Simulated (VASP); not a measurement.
# HC20 in VASP: further runs

The runs below take HC20 through single point, with PBE+D3(BJ).

Program: VASP 6.6.1. These are calculated values, not measurements. Logs are shortened: lines on timing, memory, paths and dates and some standing lists are left out, and cuts for length are marked.

### 1 The cell of the first run

The cell holds a slab with vacuum, 21 atoms: a = 4.929 Å, b = 6.805 Å, c = 22.235 Å, α = 90.00°, β = 90.00°, γ = 90.00°.

### 2 Single point, PBE+D3(BJ)

INCAR

```
SYSTEM = HC20
  PREC = Accurate
  ENCUT = 520
  EDIFF = 1E-6
  ISMEAR = 0
  SIGMA = 0.1
  LREAL = Auto
  LASPH = .TRUE.
  NELM = 60
  ALGO = Normal
  ISIF = 2
  LWAVE = .FALSE.
  LCHARG = .FALSE.
  LDIPOL = .TRUE.
  IDIPOL = 3
  DIPOL = 0.5 0.5 0.303
  GGA = PE
  IVDW = 12
  NBANDS = 56
```

KPOINTS

```
regular mesh
0
G
  6 4 1
  0 0 0
```

POSCAR

```
HC20
1.0
    4.9292027291      0.0000000000      0.0000000000
    0.0000000000      6.8054113579      0.0000000000
    0.0000000000      0.0000000000     22.2346643469
C H
20 1
Direct
    0.3122885183      0.2500141188      0.1798992752
    0.8122885183      0.2500141188      0.1798992752
    0.0622635010      0.2500141188      0.2119095571
    0.5622635010      0.2500141188      0.2119095571
    0.1871989222      0.7499858812      0.2279080302
    0.6871989222      0.7499858812      0.2279080302
    0.4371739048      0.7499858812      0.2599183120
    0.9371739048      0.7499858812      0.2599183120
    0.0621093260      0.2500141188      0.2759167852
    0.5621093260      0.2500141188      0.2759167852
    0.3120409925      0.2500133946      0.3071026518
    0.8120409925      0.2500133946      0.3071026518
    0.4371093881      0.7499905632      0.3309339292
    0.9371093881      0.7499905632      0.3309339292
    0.1866551682      0.7499900467      0.3565506911
    0.6866551682      0.7499900467      0.3565506911
    0.3119519864      0.2500147752      0.3740490919
    0.8119519864      0.2500147752      0.3740490919
    0.0621664184      0.2500173699      0.4018349100
    0.5621664184      0.2500173699      0.4018349100
    0.1454997517      0.2500173699      0.5142719570
```

Potentials or basis: VASP PAW PBE potentials, release 64 (C, H).

Started as:

```console
$ cat potpaw_PBE.64/C/POTCAR potpaw_PBE.64/H/POTCAR > POTCAR
$ mpirun -np 1 vasp_std > vasp.out
```

OUTCAR:

```text
SYSTEM = HC20
   PREC = Accurate
   ENCUT = 520
   EDIFF = 1E-6
   ISMEAR = 0
   LREAL = Auto
   LASPH = .TRUE.
   NELM = 60
   ISIF = 2
   GGA = PE
   IVDW = 12
 IVDW          = 12

 ion  position               nearest neighbor table
   1  0.312  0.250  0.180-   4 1.42   3 1.42
   2  0.812  0.250  0.180-   3 1.42   4 1.42
   3  0.062  0.250  0.212-   2 1.42   9 1.42   1 1.42
   4  0.562  0.250  0.212-   1 1.42  10 1.42   2 1.42
   5  0.187  0.750  0.228-   7 1.42   8 1.42
   6  0.687  0.750  0.228-   8 1.42   7 1.42
   7  0.437  0.750  0.260-   5 1.42   6 1.42  13 1.58
   8  0.937  0.750  0.260-   6 1.42   5 1.42  14 1.58
   9  0.062  0.250  0.276-  11 1.41  12 1.41   3 1.42
  10  0.562  0.250  0.276-  12 1.41  11 1.41   4 1.42
  11  0.312  0.250  0.307-   9 1.41  10 1.41  17 1.49
  12  0.812  0.250  0.307-  10 1.41   9 1.41  18 1.49
  13  0.437  0.750  0.331-  16 1.36  15 1.36   7 1.58
  14  0.937  0.750  0.331-  15 1.36  16 1.36   8 1.58
  15  0.187  0.750  0.357-  14 1.36  13 1.36
  16  0.687  0.750  0.357-  13 1.36  14 1.36
  17  0.312  0.250  0.374-  19 1.38  20 1.38  11 1.49
  18  0.812  0.250  0.374-  20 1.38  19 1.38  12 1.49
  19  0.062  0.250  0.402-  17 1.38  18 1.38
  20  0.562  0.250  0.402-  18 1.38  17 1.38
  21  0.145  0.250  0.514-

  LATTYP: Found a simple orthorhombic cell.
 ALAT       =     4.9292027291
 B/A-ratio  =     1.3806312566
 C/A-ratio  =     4.5108033832

  Lattice vectors:

 A1 = (   4.9292027291,   0.0000000000,   0.0000000000)
 A2 = (   0.0000000000,   6.8054113579,   0.0000000000)
 A3 = (   0.0000000000,   0.0000000000,  22.2346643469)

Analysis of symmetry for initial positions (statically):
=====================================================================
 Subroutine PRICEL returns:
 Original cell was already a primitive cell.

 Routine SETGRP: Setting up the symmetry group for a
 simple orthorhombic supercell.

 Subroutine GETGRP returns: Found  1 space group operations
 (whereof  1 operations were pure point group operations)
 out of a pool of  8 trial point group operations.

The static configuration has the point symmetry C_1 .

Analysis of symmetry for dynamics (positions and initial velocities):
=====================================================================
 Subroutine PRICEL returns:
 Original cell was already a primitive cell.

 Routine SETGRP: Setting up the symmetry group for a
 simple orthorhombic supercell.

 Subroutine GETGRP returns: Found  1 space group operations
[... 143 lines left out ...]
   EMIN   =  10.00;   EMAX   =-10.00  energy-range for DOS
   EFERMI =   0.00;   METHOD = LEGACY
   ISMEAR =     0;   SIGMA  =   0.10  broadening in eV -4-tet -1-fermi 0-gaus
   EFERMI_NEDOS =   21; number of points for ismear=-14 and -15
   IALGO  =     38    algorithm
   IMIX   =      4    mixing-type and parameters
     AMIX     =   0.40;   BMIX     =  1.00
     AMIX_MAG =   1.60;   BMIX_MAG =  1.00
  volume/ion in A,a.u.               =      35.52       239.68
  Fermi-wavevector in a.u.,A,eV,Ry     =   0.781057  1.475983  8.300231  0.610050
  Thomas-Fermi vector in A             =   1.884496
   LORBIT       =      0    0 simple, 1 ext, 2 COOP (PROOUT), +10 PAW based schemes
   GGA     = PE    functional components
   LHFCALC =     F    Hartree Fock is set to
   AEXX    =    0.0000 exact exchange contribution
   IVDW    =    12    specifies the selected vdW correction
   LEPSILON=     F    determine dielectric tensor
   LRPA    =     F    only Hartree local field effects (RPA)
 non-spin polarized calculation
 Gauss-broadening in eV      SIGMA  =   0.10
  energy-cutoff  :      520.00
  volume of cell :      745.87
 maximum number of plane-waves:     20120
 NGX is ok and might be reduce to    40

 dipolmoment           0.000000      0.000000      0.338213 electrons x Angstroem

 number of electron      81.0000009 magnetization

 dipolmoment           0.000000      0.000000     -0.109850 electrons x Angstroem

 Free energy of the ion-electron system (eV)
  ---------------------------------------------------
  ext. energy  EPLUGINS =         0.00000000
  ---------------------------------------------------
  free energy    TOTEN  =      -161.57883075 eV

  energy without entropy =     -161.48516816  energy(sigma->0) =     -161.53199946

 E-fermi :  -3.8356     XC(G=0):  -3.4349

 val. band max:       -3.8522657595   @ k =   0.3333   0.0000   0.0000
 cond. band min:      -3.8234233477   @ k =   0.1667  -0.2500   0.0000
 fundamental gap:      0.0288424118
 Fermi energy:        -3.8355977644

 k-point     1 :       0.0000    0.0000    0.0000
  band No.  band energies     occupation
      1     -22.5586      2.00000
      2     -21.5010      2.00000
      3     -20.8774      2.00000
      4     -18.9017      2.00000
      5     -18.5143      2.00000
      6     -18.3823      2.00000
[... 759 lines left out ...]
     51       1.8099      0.00000
     52       2.9668      0.00000
 [bands above 52 left out]

------------------------ aborting loop because EDIFF is reached ----------------------------------------

 vacuum level on the upper side and lower side of the slab       (xc-potential included)        -0.381         0.185

 Edisp (eV)   -2.17966

 E8    (eV) :    -0.6512

  FORCE on cell =-STRESS in cart. coord.  units (eV):
  Direction    XX          YY          ZZ          XY          YZ          ZX
  --------------------------------------------------------------------------------------
  -------------------------------------------------------------------------------------
  Total      -0.08062    -0.33308    -8.82942    -0.00056     0.00084    -0.83508
  in kB      -0.17318    -0.71548   -18.96624    -0.00121     0.00180    -1.79382
  external pressure =       -6.62 kB  Pullay stress =        0.00 kB

 VOLUME and BASIS-vectors are now :
 -----------------------------------------------------------------------------
  energy-cutoff  :      520.00
  volume of cell :      745.87
      direct lattice vectors                 reciprocal lattice vectors
     4.929202729  0.000000000  0.000000000     0.202872565  0.000000000  0.000000000
     0.000000000  6.805411358  0.000000000     0.000000000  0.146941889  0.000000000
     0.000000000  0.000000000 22.234664347     0.000000000  0.000000000  0.044974819

 POSITION                                       TOTAL-FORCE (eV/Angst)
 -----------------------------------------------------------------------------------
      1.53933      1.70145      4.00000         0.112645      0.000171      2.129550
      4.00393      1.70145      4.00000        -0.198302      0.000170      2.064288
      0.30691      1.70145      4.71174         0.036651      0.000118     -3.814274
      2.77151      1.70145      4.71174         0.043105      0.000121     -3.097353
      0.92274      5.10396      5.06746         0.071177     -0.000203      3.203408
      3.38734      5.10396      5.06746         0.077228     -0.000202      3.209314
[... 13 lines left out ...]
      2.77103      1.70147      8.93466        -0.059238     -0.000438      0.533383
      0.71720      1.70147     11.43466        -0.286921      0.000004     -1.937005
 -----------------------------------------------------------------------------------
    total drift:                               -0.020717      0.000026      0.008563

  FREE ENERGIE OF THE ION-ELECTRON SYSTEM (eV)
  ---------------------------------------------------
  free  energy   TOTEN  =      -163.7584955011 eV

  energy  without entropy=     -163.6648329111  energy(sigma->0) =     -163.71166421

 vacuum level on the upper side and lower side of the slab         2.144         2.727
```

It took 21 min on 1 thread of Intel Xeon Platinum 8375C at 2.90GHz (Ice Lake), shared host; peak memory 0.89 GiB.

What came out:

| Quantity | Value |
| --- | --- |
| Free energy | -163.7585 eV |
| Largest force | 3.814 eV/Å |
| Band gap on the k mesh | zero (an odd number of electrons rules out a gap without spin polarisation) |
| Dispersion energy per atom | -0.104 eV |

Forces on the atoms (eV/Å):
```
C    0.113  0.000  2.130
C   -0.198  0.000  2.064
C    0.037  0.000 -3.814
C    0.043  0.000 -3.097
C    0.071  0.000  3.203
C    0.077  0.000  3.209
C   -0.084  0.000 -3.201
C   -0.067  0.000 -3.203
C    0.014  0.000  1.332
C   -0.009  0.000  1.112
C    0.052  0.000  0.452
C   -0.021  0.000  0.338
C    0.007  0.000  0.020
C    0.017  0.000  0.026
C   -0.015  0.000 -0.013
C   -0.015  0.000  0.012
C    0.319  0.000 -0.623
C   -0.327  0.000 -0.489
C    0.333  0.000  1.946
C   -0.059  0.000  0.533
H   -0.287  0.000 -1.937
```

Levels at points of the mesh, in eV from the Fermi level:
```
           k point  band 36  band 37  band 38  band 39  band 40  band 41  band 42  band 43  band 44  band 45
(0.00, 0.00, 0.00)    -1.16    -1.16    -0.43    -0.33     0.06     0.12     0.21     0.59     0.84     1.09
(0.50, 0.00, 0.00)    -1.65    -1.14    -0.80    -0.79    -0.09    -0.06     0.04     0.58     0.59     0.81
(0.00, 0.50, 0.00)    -1.25    -1.18    -0.43    -0.33     0.07     0.09     0.26     0.53     1.01     1.10
(0.50, 0.50, 0.00)    -1.65    -1.12    -0.74    -0.74    -0.08    -0.06     0.03     0.63     0.63     0.81
```

Caveat: an odd number of electrons without spin polarisation forces a metal; a magnetic or distorted state may lie lower.

### 3 Single point, PBE+D3(BJ)

INCAR

```
PREC = Accurate
ENCUT = 520
EDIFF = 1E-6
ISMEAR = 0
SIGMA = 0.1
LREAL = Auto
LASPH = True
NELM = 100
ALGO = Normal
ISIF = 2
LWAVE = False
LCHARG = True
LDIPOL = True
IDIPOL = 3
DIPOL = 0.5 0.5 0.303
GGA = PE
IVDW = 12
LELF = True
LVHAR = True
LVACPOTAV = True
NBANDS = 56
```

KPOINTS

```
Automatic mesh
0
Gamma
  6 4 1
```

POSCAR, as its differences from that of step 2:

```diff
@@ -28,2 +28,2 @@
     0.5621664184      0.2500173699      0.4018349100
-    0.1454997517      0.2500173699      0.5142719570
+    0.0621664184      0.7500173699      0.5142719570
```

Potentials or basis: VASP PAW PBE potentials, release 64 (C, H).

Started as:

```console
$ cat potpaw_PBE.64/C/POTCAR potpaw_PBE.64/H/POTCAR > POTCAR
$ mpirun -np 1 vasp_std > vasp.out
```

It took 28 min on 1 thread of Intel Xeon Platinum 8375C at 2.90GHz (Ice Lake), shared host; peak memory 0.89 GiB.

It converged, with:

```yaml
Free_energy: -162.5655 eV
Largest_force: 3.420 eV/Å
Band_gap_on_the_k_mesh: zero (an odd number of electrons rules out a gap without spin polarisation)
Dispersion_energy_per_atom: -0.103 eV
```

Forces in eV/Å, atoms in the order of the input:
```
C   -0.034  0.000  1.860
C   -0.063  0.000  1.859
C    0.046  0.000 -3.419
C    0.041  0.000 -3.367
C    0.079  0.000  3.237
C    0.043  0.000  3.150
C    0.021  0.000 -3.219
C   -0.147  0.000 -3.124
C    0.001  0.000  1.475
C    0.004  0.000  1.468
C   -0.001  0.000  0.043
C    0.001  0.000  0.042
C    0.075  0.000  0.072
C   -0.068  0.000 -0.035
C   -0.031  0.000  0.250
C   -0.006  0.000 -0.094
C    0.013  0.000 -0.008
C   -0.006  0.000 -0.011
C   -0.001  0.000  0.072
C   -0.002  0.000  0.008
H    0.038  0.000 -0.260
```

Levels at points of the mesh, in eV from the Fermi level:
| k point | band 36 | band 37 | band 38 | band 39 | band 40 | band 41 | band 42 | band 43 | band 44 | band 45 |
| --- | --- | --- | --- | --- | --- | --- | --- | --- | --- | --- |
| (0.00, 0.00, 0.00) | -1.14 | -0.46 | -0.32 | -0.29 | -0.06 | 0.17 | 0.21 | 0.64 | 0.70 | 0.89 |
| (0.50, 0.00, 0.00) | -1.62 | -0.84 | -0.79 | -0.14 | -0.06 | 0.02 | 0.07 | 0.16 | 0.59 | 0.64 |
| (0.00, 0.50, 0.00) | -1.19 | -0.45 | -0.30 | -0.29 | -0.07 | 0.12 | 0.25 | 0.65 | 0.68 | 1.07 |
| (0.50, 0.50, 0.00) | -1.61 | -0.78 | -0.73 | -0.05 | -0.04 | 0.04 | 0.06 | 0.06 | 0.63 | 0.67 |

Caveat: an odd number of electrons without spin polarisation forces a metal; a magnetic or distorted state may lie lower.

### 4 Single point, PBE+D3(BJ)

INCAR

```
SYSTEM = HC20
  PREC = Accurate
  ENCUT = 520
  EDIFF = 1E-7
  ISMEAR = 0
  SIGMA = 0.1
  LREAL = Auto
  LASPH = .TRUE.
  NELM = 60
  ALGO = Normal
  ISIF = 2
  LWAVE = .FALSE.
  LCHARG = .TRUE.
  LDIPOL = .TRUE.
  IDIPOL = 3
  DIPOL = 0.5 0.5 0.303
  GGA = PE
  IVDW = 12
  LELF = .TRUE.
  LVHAR = .TRUE.
  LVACPOTAV = .TRUE.
  NBANDS = 56
```

KPOINTS

```
regular mesh
0
G
  6 4 1
  0 0 0
```

POSCAR, as its differences from that of step 3:

```diff
@@ -28,2 +28,2 @@
     0.5621664184      0.2500173699      0.4018349100
-    0.0621664184      0.7500173699      0.5142719570
+    0.0621664184      0.2500173699      0.5142719570
```

Started as:

```console
$ cat potpaw_PBE.64/C/POTCAR potpaw_PBE.64/H/POTCAR > POTCAR
$ mpirun -np 1 vasp_std > vasp.out
```

Wall time 16 min (1 thread of Intel Xeon 6975P-C (Granite Rapids), shared host); peak memory 0.9 GiB.

Results (log left out):

```yaml
Free_energy: -163.8223 eV
Largest_force: 3.831 eV/Å
Band_gap_on_the_k_mesh: zero (an odd number of electrons rules out a gap without spin polarisation)
Dispersion_energy_per_atom: -0.104 eV
```

Forces in eV/Å, atoms in the order of the input:
```
C    0.121  0.000  2.083
C   -0.212  0.000  2.084
C    0.042  0.000 -3.831
C    0.040  0.000 -3.060
C    0.073  0.000  3.205
C    0.081  0.000  3.210
C   -0.086  0.000 -3.202
C   -0.072  0.000 -3.205
C    0.007  0.000  1.345
C    0.007  0.000  1.119
C    0.021  0.000  0.386
C   -0.027  0.000  0.382
C    0.009  0.000  0.015
C    0.018  0.000  0.027
C   -0.018  0.000 -0.008
C   -0.019  0.000  0.014
C    0.378  0.000 -0.530
C   -0.339  0.000 -0.526
C   -0.017  0.000  2.043
C   -0.009  0.000  0.520
H    0.001  0.000 -2.073
```

Levels at points of the mesh, in eV from the Fermi level:
```csv
k point,band 38,band 39,band 40,band 41,band 42,band 43
"(0.00, 0.00, 0.00)",-0.42,-0.33,0.06,0.10,0.21,0.59
"(0.50, 0.00, 0.00)",-0.80,-0.79,-0.09,-0.06,0.04,0.58
"(0.00, 0.50, 0.00)",-0.43,-0.33,0.07,0.09,0.27,0.51
"(0.50, 0.50, 0.00)",-0.74,-0.74,-0.08,-0.05,0.04,0.63
```

Caveat: an odd number of electrons without spin polarisation forces a metal; a magnetic or distorted state may lie lower.

### 5 Single point, PBE+D3(BJ)

INCAR

```
SYSTEM = HC20
PREC     = Accurate       ! precision mode
ENCUT    = 520            ! plane-wave cutoff, eV
EDIFF    = 1E-6           ! SCF threshold, eV
ISMEAR   = 0              ! smearing method
SIGMA    = 0.1            ! smearing width, eV
LREAL    = Auto         
LASPH    = .True.         ! aspherical terms in the spheres
NELM     = 100            ! most SCF steps
ALGO     = Normal         ! electronic algorithm
ISIF     = 2              ! what is computed and relaxed
LWAVE    = .False.        ! write WAVECAR
LCHARG   = .True.         ! write CHGCAR
LDIPOL   = .True.       
IDIPOL   = 3            
DIPOL    = 0.5 0.5 0.303
GGA      = PE             ! functional
IVDW     = 12             ! dispersion correction
LELF     = .True.         ! ELF
LVHAR    = .True.       
LVACPOTAV= .True.       
NBANDS   = 56             ! bands
```

KPOINTS

```
regular mesh
0
Gamma
  6 4 1
  0 0 0
```

POSCAR, as its differences from that of step 4:

```diff
@@ -28,2 +28,2 @@
     0.5621664184      0.2500173699      0.4018349100
-    0.0621664184      0.2500173699      0.5142719570
+    0.2288330851      0.2500173699      0.5142719570
```

Started as:

```console
$ cat potpaw_PBE.64/C/POTCAR potpaw_PBE.64/H/POTCAR > POTCAR
$ mpirun -np 1 vasp_std > vasp.out
```

Wall time 13 min (1 thread of Intel Xeon 6975P-C (Granite Rapids), shared host); peak memory 0.89 GiB.

The run converged. Its results:

```yaml
Free_energy: -163.6201 eV
Largest_force: 3.736 eV/Å
Band_gap_on_the_k_mesh: zero (an odd number of electrons rules out a gap without spin polarisation)
Dispersion_energy_per_atom: -0.104 eV
```

Forces on the atoms (eV/Å):
```
C    0.066  0.000  2.203
C   -0.151  0.000  2.065
C    0.031  0.000 -3.736
C    0.049  0.000 -3.236
C    0.066  0.000  3.199
C    0.069  0.000  3.205
C   -0.076  0.000 -3.195
C   -0.060  0.000 -3.194
C    0.034  0.000  1.286
C   -0.036  0.000  1.114
C    0.070  0.000  0.526
C   -0.032  0.000  0.321
C    0.003  0.000  0.029
C    0.012  0.000  0.026
C   -0.008  0.000 -0.024
C   -0.008  0.000  0.000
C    0.197  0.000 -0.787
C   -0.222  0.000 -0.445
C    0.530  0.000  1.652
C   -0.207  0.000  0.635
H   -0.327  0.000 -1.644
```

Levels at points of the mesh, in eV from the Fermi level:
| k point | band 37 | band 38 | band 39 | band 40 | band 41 | band 42 | band 43 | band 44 |
| --- | --- | --- | --- | --- | --- | --- | --- | --- |
| (0.00, 0.00, 0.00) | -0.97 | -0.45 | -0.34 | 0.05 | 0.15 | 0.21 | 0.60 | 0.86 |
| (0.50, 0.00, 0.00) | -0.90 | -0.80 | -0.77 | -0.09 | -0.07 | 0.04 | 0.59 | 0.59 |
| (0.00, 0.50, 0.00) | -0.98 | -0.45 | -0.34 | 0.06 | 0.10 | 0.26 | 0.60 | 1.01 |
| (0.50, 0.50, 0.00) | -0.87 | -0.74 | -0.74 | -0.08 | -0.07 | 0.03 | 0.63 | 0.63 |

Caveat: an odd number of electrons without spin polarisation forces a metal; a magnetic or distorted state may lie lower.

### 6 The runs side by side

| cell | gap on the mesh (eV) | largest force (eV/Å) |
| --- | --- | --- |
| as given, atomic positions A | none | 3.81 |
| as given, atomic positions B | none | 3.42 |
| as given, atomic positions C | none | 3.83 |
| as given, atomic positions D | none | 3.74 |

Alike in all rows: task single point; level PBE+D3(BJ); potentials or basis VASP PAW PBE potentials, release 64 (C, H); no spin polarisation; k mesh 6 × 4 × 1; cutoff (eV) 520; smearing gaussian 0.1 eV.

Caveats: an odd number of electrons without spin polarisation forces a metal; a magnetic or distorted state may lie lower.

Absolute energies hang on the potentials; compare differences alone.

The gap in the log of VASP goes by the Fermi energy; the results here count the filled bands.